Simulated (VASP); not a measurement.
The system is NiO.

```
Ni O
1.0
     0.00000    2.09503    2.09503
     2.09503    0.00000    2.09503
     2.09503    2.09503    0.00000
Ni O
1 1
Cartesian
  0.0000 0.0000 0.0000
  2.0950 2.0950 2.0950
```

Base run:

```yaml
Program: VASP 6.6.1
Functional: PBE
Potentials_or_basis: VASP PAW PBE potentials, release 64 (Ni, O)
Cutoff: 600 eV
k_mesh: 8 × 8 × 8
Occupations: fermi-dirac, width 0.03 eV
Spin: collinear spin, ferromagnetic start
Starting_moments: "[2.0, 0.0] μB"
Fixed_moment: 2 μB
Hubbard_terms: Ni d U = 6.2 eV
```

Its results: pressure 0.6 GPa; site moments Ni +1.82; O +0.17 μB.

Problem. The run is repeated on the same cell with these changes: fixed moment from 2 μB to 4 μB; moments at the start from [2.0, 0.0] to [4.0, 0.0]. What comes out?

Solution. Pressure 76.5 GPa; site moments Ni +2.53; O +1.02 μB.

Caveats: the total moment is fixed, so each spin has its own Fermi level and the state may be an excited one; a cell with one magnetic atom can't hold antiferromagnetic order, which such compounds often take; the cell stands under pressure (at least some runs).

Cost: of two timed runs behind this (PBE+U single point; inputs of 2 atoms), the shorter took 19 s of wall time and the longer 40 s, on one MPI rank of Intel Xeon (Emerald Rapids) or Intel Xeon 8481C. Launch command: `mpirun -np 1 vasp_std > vasp.out`. The hosts were shared with other jobs, which can slow a run.
